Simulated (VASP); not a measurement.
The system is In2O3.

```
CELL_PARAMETERS angstrom
-5.05850 5.05850 5.05850
5.05850 -5.05850 5.05850
5.05850 5.05850 -5.05850
ATOMIC_POSITIONS crystal
In 0.50000 0.50000 0.50000
In 0.50000 0.00000 0.00000
In 0.00000 0.50000 0.00000
In 0.00000 0.00000 0.50000
In 0.25000 0.71630 0.46630
In 0.75000 0.78370 0.03370
In 0.46630 0.25000 0.71630
In 0.03370 0.75000 0.78370
In 0.71630 0.46630 0.25000
In 0.78370 0.03370 0.75000
In 0.75000 0.28370 0.53370
In 0.25000 0.21630 0.96630
In 0.53370 0.75000 0.28370
In 0.96630 0.25000 0.21630
In 0.28370 0.53370 0.75000
In 0.21630 0.96630 0.25000
O 0.53540 0.77080 0.54700
O 0.72380 0.98840 0.95300
O 0.96460 0.51160 0.23540
O 0.77620 0.72920 0.26460
O 0.54700 0.53540 0.77080
O 0.95300 0.72380 0.98840
O 0.23540 0.96460 0.51160
O 0.26460 0.77620 0.72920
O 0.77080 0.54700 0.53540
O 0.98840 0.95300 0.72380
O 0.51160 0.23540 0.96460
O 0.72920 0.26460 0.77620
O 0.46460 0.22920 0.45300
O 0.27620 0.01160 0.04700
O 0.03540 0.48840 0.76460
O 0.22380 0.27080 0.73540
O 0.45300 0.46460 0.22920
O 0.04700 0.27620 0.01160
O 0.76460 0.03540 0.48840
O 0.73540 0.22380 0.27080
O 0.22920 0.45300 0.46460
O 0.01160 0.04700 0.27620
O 0.48840 0.76460 0.03540
O 0.27080 0.73540 0.22380
```

| Quantity | Value |
| --- | --- |
| Program | VASP 6.6.1 |
| Task | relaxation of cell and atoms |
| Functional | PBEsol |
| Potentials or basis | VASP PAW PBE potentials, release 64 (In_d, O) |
| Cutoff | 600 eV |
| k mesh | 2 × 2 × 2 |
| Occupations | gaussian, width 0.01 eV |
| Spin | no spin polarisation |

At the start: pressure 2.2 GPa; volume 12.94 Å³/atom.

How do energy, volume and symmetry change on relaxing?

Over 13 steps the energy falls by 4.0 meV/atom and the volume is 13.14 Å³/atom (+1.6 %); space group Ia-3 (No. 206, to 0.1 Å) before and after.

The path:
| step | energy change (eV) | largest force (eV/Å) | pressure (GPa) | volume (Å³) |
| --- | --- | --- | --- | --- |
| 1 | 0.0000 | 0.3390 | 2.16 | 517.76 |
| 2 | -0.0968 | 0.1646 | -1.89 | 530.93 |
| 3 | -0.1125 | 0.1903 | -0.82 | 527.32 |
| 4 | -0.1500 | 0.0764 | -0.03 | 525.39 |
| 5 | -0.1509 | 0.0754 | 0.07 | 525.05 |
| 6 | -0.1568 | 0.0478 | 0.07 | 525.28 |
| 7 | -0.1600 | 0.0299 | 0.05 | 525.57 |
| 8 | -0.1601 | 0.0322 | 0.04 | 525.64 |
| 9 | -0.1611 | 0.0245 | -0.08 | 525.99 |
| 10 | -0.1611 | 0.0285 | -0.11 | 526.06 |
| 11 | -0.1617 | 0.0176 | 0.08 | 525.54 |
| 12 | -0.1617 | 0.0172 | 0.08 | 525.53 |
| 13 | -0.1620 | 0.0026 | 0.01 | 525.79 |

Final structure:
```
CELL_PARAMETERS angstrom
-5.08452 5.08452 5.08452
5.08452 -5.08452 5.08452
5.08452 5.08452 -5.08452
ATOMIC_POSITIONS crystal
In 0.50000 0.50000 0.50000
In 0.50000 0.00000 0.00000
In 0.00000 0.50000 0.00000
In 0.00000 0.00000 0.50000
In 0.25000 0.71596 0.46596
In 0.75000 0.78404 0.03404
In 0.46596 0.25000 0.71596
In 0.03404 0.75000 0.78404
In 0.71596 0.46596 0.25000
In 0.78404 0.03404 0.75000
In 0.75000 0.28404 0.53404
In 0.25000 0.21596 0.96596
In 0.53404 0.75000 0.28404
In 0.96596 0.25000 0.21596
In 0.28404 0.53404 0.75000
In 0.21596 0.96596 0.25000
O 0.53668 0.77217 0.54454
O 0.72763 0.99213 0.95546
O 0.96332 0.50787 0.23549
O 0.77237 0.72783 0.26451
O 0.54454 0.53668 0.77217
O 0.95546 0.72763 0.99213
O 0.23549 0.96332 0.50787
O 0.26451 0.77237 0.72783
O 0.77217 0.54454 0.53668
O 0.99213 0.95546 0.72763
O 0.50787 0.23549 0.96332
O 0.72783 0.26451 0.77237
O 0.46332 0.22783 0.45546
O 0.27237 0.00787 0.04454
O 0.03668 0.49213 0.76451
O 0.22763 0.27217 0.73549
O 0.45546 0.46332 0.22783
O 0.04454 0.27237 0.00787
O 0.76451 0.03668 0.49213
O 0.73549 0.22763 0.27217
O 0.22783 0.45546 0.46332
O 0.00787 0.04454 0.27237
O 0.49213 0.76451 0.03668
O 0.27217 0.73549 0.22763
```

Caveat: the k points lie up to 0.44 Å⁻¹ apart in the final cell; the PAW data sets were made with another functional, which shifts forces and pressure a little.

Timing: the PBEsol cell relaxation behind this (40 atoms in its input) took 15 min on one NVIDIA H100 GPU, with one MPI rank of Intel Xeon Platinum 8481C (Sapphire Rapids). The command was `mpirun -np 1 vasp_std > vasp.out`. The host and GPU were shared with other jobs, which can slow a run.
